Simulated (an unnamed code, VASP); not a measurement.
Os in VASP and in the unnamed code

```
Os
1.0
     2.71752    0.00000    0.00000
    -1.35876    2.35345    0.00000
     0.00000    0.00000    4.28446
Os
2
Direct
  0.33333 0.66667 0.25000
  0.66667 0.33333 0.75000
```

Alike in both runs: task single point; functional LDA; k mesh 8 × 8 × 5; occupations fermi-dirac, width 0.1 eV; no spin polarisation.

```csv
,VASP,unnamed code
version,VASP 6.6.1,unnamed code
potentials or method,"VASP PAW LDA potentials, release 64 (Os), cutoff 520 eV","plane waves (420 eV) with PAW, scalar-relativistic"
valence electrons in the cell,16,32
```

|  | VASP | unnamed code | unnamed code less VASP |
| --- | --- | --- | --- |
| pressure (GPa) | 0.5 | -0.5 | -0.99 |
| traceless stress, the component that is largest in VASP (GPa) | 1.03 | 1.17 | +0.136 |

LDA's correlation is that of Perdew and Zunger in VASP and of Perdew and Wang (1992) in the unnamed code. VASP's potentials hold 16 valence electrons a cell and the unnamed code's 32, so a difference there can come from the potentials and not from the codes.

Spin-orbit coupling is off throughout.

Time and hardware:

|  | VASP | unnamed code |
| --- | --- | --- |
| wall time | not given | 0.63 s |
| run on | 1 core | 2 threads |
| processor | Intel Xeon 6975P-C | Arm Neoverse V2 |
| launch command | `mpirun -np 1 vasp_std > vasp.out` | `dft run input.yaml --threads 2 --pin off --max-ram 5120MiB --backend cpu --events-out ev --progress --plain --runs-dir out` |

Each run was timed once on a host shared with other jobs, which can slow it. A time includes anything else that the run computed. The unnamed code was a development build. These times show the scale of the cost.
